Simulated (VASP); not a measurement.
# TiSi12N16 (a cell with a defect) in VASP: notebook, part 2 of 2

VASP 6.6.1. The steps go on from the part before.

**3. Single point, PBE**

Input file INCAR:

```
PREC = Accurate ; ENCUT = 520
EDIFF = 1E-6 ; ISMEAR = -1
SIGMA = 0.01 ; LREAL = Auto
LASPH = T ; NELM = 120
ALGO = Normal ; ISIF = 2
LWAVE = F ; LCHARG = F
GGA = PE ; NELECT = 138.0
NBANDS = 90 ; GGA_COMPAT = F
ISYM = -1
```

Input file KPOINTS:

```
explicit points
1
Reciprocal
  0.25000000   0.25000000   0.25000000 1
```

Input file POSCAR:

```
TiSi12N16
1.0
    7.6633883341      0.0000000029      0.0000000000
   -3.8316941696      6.6366889750      0.0000000000
    0.0000000000      0.0000000000      5.8522780000
Si N Ti
12 16 1
Direct
    0.2300257103      0.8229503297      0.3755909732
    0.4096201152      0.2354442900      0.1314977141
    0.8255542447      0.5898621673      0.1298746642
    0.1763858094      0.4074421075      0.3753536676
    0.5919712218      0.7691412833      0.3738080370
    0.7636203488      0.1731613733      0.1296098173
    0.2349943266      0.8257149380      0.8706240458
    0.4066337862      0.2297284428      0.6264266023
    0.8222424309      0.5914491342      0.6248766456
    0.1730755131      0.4090126256      0.8703437382
    0.5889658662      0.7634104113      0.8687193498
    0.7686161713      0.1759250205      0.6246405278
    0.3330327614      0.6667022714      0.3649023018
    0.6660179051      0.3324089081      0.1272496045
    0.9685017253      0.6658108061      0.3777925814
    0.2817708809      0.9699620908      0.1233348788
    0.6850040169      0.7149359891      0.1206674441
    0.3316901230      0.3016435828      0.3789868237
    0.0296310907      0.3142265203      0.1225226530
    0.6969574204      0.0294424489      0.3765822098
    0.3325900765      0.6664738310      0.8730102898
    0.6655816097      0.3321623492      0.6353181828
    0.9689928723      0.6846576689      0.8777085008
    0.3016710247      0.9694251129      0.6236498703
    0.6668675683      0.6971799008      0.6212237446
    0.3136526483      0.2839964907      0.8795524880
    0.0301255363      0.3331219914      0.6224304614
    0.7168910796      0.0289139447      0.8769013484
   -0.0006937628     -0.0005655465      0.0000324895
```

Potentials or basis: VASP PAW PBE potentials, release 64 (Si, N, Ti_sv).

Launch:

```bash
$ cat potpaw_PBE.64/Si/POTCAR potpaw_PBE.64/N/POTCAR potpaw_PBE.64/Ti_sv/POTCAR > POTCAR
$ mpirun -np 1 vasp_std > vasp.out
```

OUTCAR:

```text
PREC = Accurate
   ENCUT = 520
   EDIFF = 1E-6
   ISMEAR = -1
   LREAL = Auto
   LASPH = T
   NELM = 120
   ISIF = 2
   GGA = PE
   NELECT = 138.0
   ISYM = -1

 ion  position               nearest neighbor table
   1  0.230  0.823  0.376-  13 1.73  24 1.75  15 1.75  16 1.78   7 2.90   7 2.96   4 3.00   5 3.00
                             3 3.05   8 3.08   9 3.08   2 3.09
   2  0.410  0.235  0.131-  14 1.72  18 1.74  16 1.76  26 1.77  29 2.84   8 2.90   8 2.96   3 2.98
                             6 2.98   4 3.05   1 3.09   7 3.13  10 3.13
   3  0.826  0.590  0.130-  14 1.72  15 1.73  17 1.76  23 1.77  29 2.83   9 2.90   9 2.96   2 2.98
                             6 2.98   1 3.05   5 3.10   7 3.12  11 3.13
   4  0.176  0.407  0.375-  13 1.73  27 1.74  18 1.74  19 1.78  10 2.90  10 2.96   5 3.00   1 3.00
                             2 3.05  12 3.08   8 3.09   6 3.10
   5  0.592  0.769  0.374-  13 1.73  20 1.74  25 1.75  17 1.78  11 2.90  11 2.96   4 3.00   1 3.00
                             6 3.05  12 3.08   9 3.09   3 3.10
   6  0.764  0.173  0.130-  14 1.72  20 1.73  19 1.77  28 1.77  29 2.83  12 2.90  12 2.96   2 2.98
                             3 2.98   5 3.05   4 3.10  10 3.12  11 3.13
[... 195 lines left out ...]
  band No.  band energies     occupation
      1     -48.3431      2.00000
      2     -24.7850      2.00000
      3     -24.6441      2.00000
      4     -24.5662      2.00000
      5     -10.2543      2.00000
      6      -9.7919      2.00000
[... 73 lines left out ...]
     80      13.0971      0.00000
     81      13.1608      0.00000
 [bands above 81 left out]

------------------------ aborting loop because EDIFF is reached ----------------------------------------

  FORCE on cell =-STRESS in cart. coord.  units (eV):
  Direction    XX          YY          ZZ          XY          YZ          ZX
  --------------------------------------------------------------------------------------
  -------------------------------------------------------------------------------------
  Total      -18.7319611    -18.7541612    -19.1842569      0.5586309     -1.5889906     -0.8583420
  in kB     -100.8315825   -100.9510827   -103.2662286      3.0070334     -8.5533191     -4.6203376
  external PRESSURE =    -101.6829646 kB  Pullay stress =       0.0000000 kB

 VOLUME and BASIS-vectors are now :
 -----------------------------------------------------------------------------
  energy-cutoff  :      520.00
  volume of cell :      297.64
      direct lattice vectors                 reciprocal lattice vectors
     7.663388334  0.000000003  0.000000000     0.130490581  0.075338772  0.000000000
    -3.831694170  6.636688975  0.000000000    -0.000000000  0.150677545  0.000000000
     0.000000000  0.000000000  5.852278000     0.000000000  0.000000000  0.170873632

 POSITION                                       TOTAL-FORCE (eV/Angst)
 -----------------------------------------------------------------------------------
     -1.39052      5.46167      2.19806        -0.003231      0.002620     -0.002368
      2.23693      1.56257      0.76956        -0.003381     -0.008764      0.001679
      4.06637      3.91473      0.76006        -0.008653      0.002302     -0.001278
     -0.20948      2.70407      2.19667         0.006665     -0.000367     -0.003561
      1.58939      5.10455      2.18763         0.002331      0.003464     -0.001500
      5.18842      1.14922      0.75851         0.001707      0.004600     -0.003500
[... 21 lines left out ...]
      5.38303      0.19189      5.13187        -0.012176      0.001600     -0.001509
      3.82854      6.63294      0.00019        -0.005872     -0.006165      0.002727
 -----------------------------------------------------------------------------------
    total drift:                               -0.008050     -0.013258      0.000560

  FREE ENERGIE OF THE ION-ELECTRON SYSTEM (eV)
  ---------------------------------------------------
  free  energy   TOTEN  =      -252.5737310734 eV

  energy  without entropy=     -252.5462396252  energy(sigma->0) =     -252.55998535
```

OSZICAR:

```text
N       E                     dE             d eps       ncg     rms          rms(c)
DAV:   1     0.832948641284E+03    0.83295E+03   -0.67355E+04   180   0.146E+03
DAV:   2    -0.192055335613E+03   -0.10250E+04   -0.98481E+03   228   0.336E+02
DAV:   3    -0.282132407339E+03   -0.90077E+02   -0.89175E+02   222   0.108E+02
[... 28 lines left out ...]
DAV:  32    -0.252573736244E+03    0.55923E-05   -0.45491E-05   128   0.673E-03    0.541E-02
DAV:  33    -0.252573734010E+03    0.22336E-05   -0.31616E-05   120   0.491E-03    0.455E-02
DAV:  34    -0.252573732218E+03    0.17929E-05   -0.19559E-05   112   0.349E-03    0.276E-02
DAV:  35    -0.252573731578E+03    0.63941E-06   -0.11848E-05   112   0.249E-03    0.234E-02
DAV:  36    -0.252573731073E+03    0.50475E-06   -0.66728E-06    96   0.173E-03
   1 F= -.25257373E+03 E0= -.25255999E+03  d E =-.274914E-01
```

stdout:

```text
POSCAR found type information on POSCAR SiN Ti
 POSCAR found :  3 types and      29 ions
 scaLAPACK will be used
 LDA part: xc-table for (Slater+PW92), standard interpolation
 POSCAR, INCAR and KPOINTS ok, starting setup
 FFT: planning ... GRIDC
 FFT: planning ... GRID_SOFT
 FFT: planning ... GRID
 WAVECAR not read
 entering main loop
 the old and the new charge density differ
 old charge density:   140.00000 new  138.00000
    0.419E+01
```

Run time: 1.8 min. Hardware: 1 thread of Intel Xeon 6975P-C (Granite Rapids), shared host; peak memory 0.41 GiB.

What came out:

| Quantity | Value |
| --- | --- |
| Free energy | -252.5737 eV |
| Largest force | 0.018 eV/Å |

Forces on the atoms (eV/Å):
```
Si  -0.003  0.003 -0.002
Si  -0.003 -0.009  0.002
Si  -0.009  0.002 -0.001
Si   0.007  0.000 -0.004
Si   0.002  0.003 -0.002
Si   0.002  0.005 -0.004
Si  -0.001 -0.003  0.005
Si  -0.001 -0.004 -0.002
Si  -0.006 -0.005  0.001
Si   0.004  0.000  0.004
Si   0.007  0.012  0.001
Si  -0.001 -0.001  0.002
N    0.004 -0.007 -0.002
N    0.003  0.006  0.000
N   -0.002  0.003  0.002
N    0.011 -0.001 -0.001
N    0.007 -0.016  0.002
N   -0.006  0.004  0.003
N    0.000  0.010  0.000
N    0.003 -0.005 -0.001
N   -0.002 -0.008 -0.002
N   -0.001  0.010  0.002
N    0.000 -0.010 -0.002
N   -0.003  0.007  0.002
N    0.008 -0.003  0.000
N   -0.005  0.013 -0.003
N    0.004 -0.003 -0.002
N   -0.012  0.002 -0.002
Ti  -0.006 -0.006  0.003
```

Caveat: the cell carries a net charge on a neutralising background, which shifts energy and pressure; the cell is charged against a uniform background, so pressure and absolute levels hang on convention.

**4. Single point, HSE06**

Input file POSCAR:

```
TiSi12N16
1.0
    7.6633883300      0.0000000000      0.0000000000
   -3.8316941700      6.6366889800      0.0000000000
    0.0000000000      0.0000000000      5.8522780000
Si N Ti
12 16 1
Direct
    0.2321389700      0.8224569000      0.3768739300
    0.4021833300      0.2296253100      0.1291755500
    0.8273796500      0.5960856100      0.1274008500
    0.1748218500      0.4076681600      0.3774673900
    0.5906100400      0.7666664800      0.3743788800
    0.7676510500      0.1708015700      0.1275686100
    0.2299889800      0.8259887900      0.8710503800
    0.4068889100      0.2300223700      0.6243101600
    0.8227119700      0.5889283500      0.6211557400
    0.1705429000      0.4010927100      0.8713098800
    0.5958485800      0.7672351200      0.8694885400
    0.7654530200      0.1742744400      0.6218015200
    0.3325491700      0.6650677300      0.3723862200
    0.6649543600      0.3316421900      0.1269915500
    0.9705282100      0.6627147500      0.3775077100
    0.2867098600      0.9652800700      0.1268386700
    0.6748204800      0.7074041400      0.1245742900
    0.3313797800      0.3028803000      0.3806635000
    0.0323652300      0.3229791700      0.1266328100
    0.6913685100      0.0264328700      0.3769273500
    0.3328895900      0.6652928100      0.8716694500
    0.6649495200      0.3315646700      0.6262590500
    0.9652890500      0.6735429600      0.8718627400
    0.3063091800      0.9703051000      0.6216945800
    0.6660286100      0.6935663600      0.6178395000
    0.3225173200      0.2890832300      0.8742405100
    0.0271463900      0.3337437700      0.6213066600
    0.7108302900      0.0315149600      0.8718389600
   -0.0014607100     -0.0019333600     -0.0007949000
```

Input file INCAR.step1:

```
SYSTEM = TiSi12N16
PREC = Accurate ; ENCUT = 520
EDIFF = 1E-5 ; ISMEAR = -1
SIGMA = 0.01 ; LREAL = Auto
LASPH = .TRUE. ; NELM = 120
ALGO = Normal ; ISIF = 2
LWAVE = .TRUE. ; LCHARG = .FALSE.
GGA = PE ; NBANDS = 90
GGA_COMPAT = .FALSE. ; ISYM = -1
```

Input file INCAR.step2:

```
SYSTEM = TiSi12N16
PREC = Accurate ; ENCUT = 520
EDIFF = 1E-6 ; ISMEAR = -1
SIGMA = 0.01 ; LREAL = Auto
LASPH = .TRUE. ; NELM = 120
ALGO = Normal ; ISIF = 2
LWAVE = .FALSE. ; LCHARG = .FALSE.
GGA = PE ; LHFCALC = .TRUE.
HFSCREEN = 0.2079 ; PRECFOCK = Fast
ISTART = 1 ; NBANDS = 90
GGA_COMPAT = .FALSE. ; ISYM = -1
```

KPOINTS is that of step 3.

Launch:

```bash
$ cat potpaw_PBE.64/Si/POTCAR potpaw_PBE.64/N/POTCAR potpaw_PBE.64/Ti_sv/POTCAR > POTCAR
$ cp INCAR.step1 INCAR
$ mpirun -np 1 vasp_std > vasp.out
$ cp INCAR.step2 INCAR
$ mpirun -np 1 vasp_std > vasp.out
```

Wall time 3 min (1 thread of Intel Xeon 6975P-C (Granite Rapids), shared host); peak memory 0.58 GiB.

The run converged. Its results:

| Quantity | Value |
| --- | --- |
| Free energy | -280.2170 eV |
| Pressure | -4.9 GPa |
| Largest force | 0.085 eV/Å |

Forces in eV/Å, atoms in the order of the input:
```
Si  -0.022 -0.031 -0.061
Si   0.001 -0.064 -0.047
Si  -0.047  0.010 -0.063
Si   0.026 -0.014 -0.060
Si  -0.006  0.020 -0.046
Si   0.054  0.032 -0.057
Si  -0.051 -0.033  0.053
Si   0.005 -0.024  0.042
Si  -0.024  0.014  0.058
Si   0.046 -0.025  0.063
Si  -0.019  0.060  0.043
Si   0.026  0.025  0.060
N    0.004  0.015  0.009
N    0.009 -0.003  0.006
N   -0.051 -0.004  0.029
N    0.081  0.012  0.006
N   -0.036 -0.053  0.000
N    0.052 -0.045 -0.008
N   -0.028  0.057  0.009
N    0.007  0.063  0.017
N   -0.006  0.006 -0.006
N   -0.005 -0.011 -0.009
N    0.025 -0.052 -0.005
N   -0.009 -0.063 -0.015
N   -0.049  0.052  0.013
N    0.043  0.059 -0.005
N    0.045  0.011 -0.034
N   -0.076 -0.013 -0.009
Ti   0.002  0.000  0.014
```

Stress tensor (GPa, compression positive):
```
-7.17  0.37 -0.40
 0.37 -7.06 -0.97
-0.40 -0.97 -0.44
```

Levels at points of the mesh, in eV from the Fermi level:
```tsv
k point	band 66	band 67	band 68	band 69	band 70	band 71	band 72	band 73	band 74	band 75
(0.25, 0.25, 0.25)	-5.48	-5.21	-5.03	-0.54	-0.44	1.38	1.91	2.23	2.44	2.56
```

Caveat: the PAW data sets were made with another functional, which shifts forces and pressure a little.
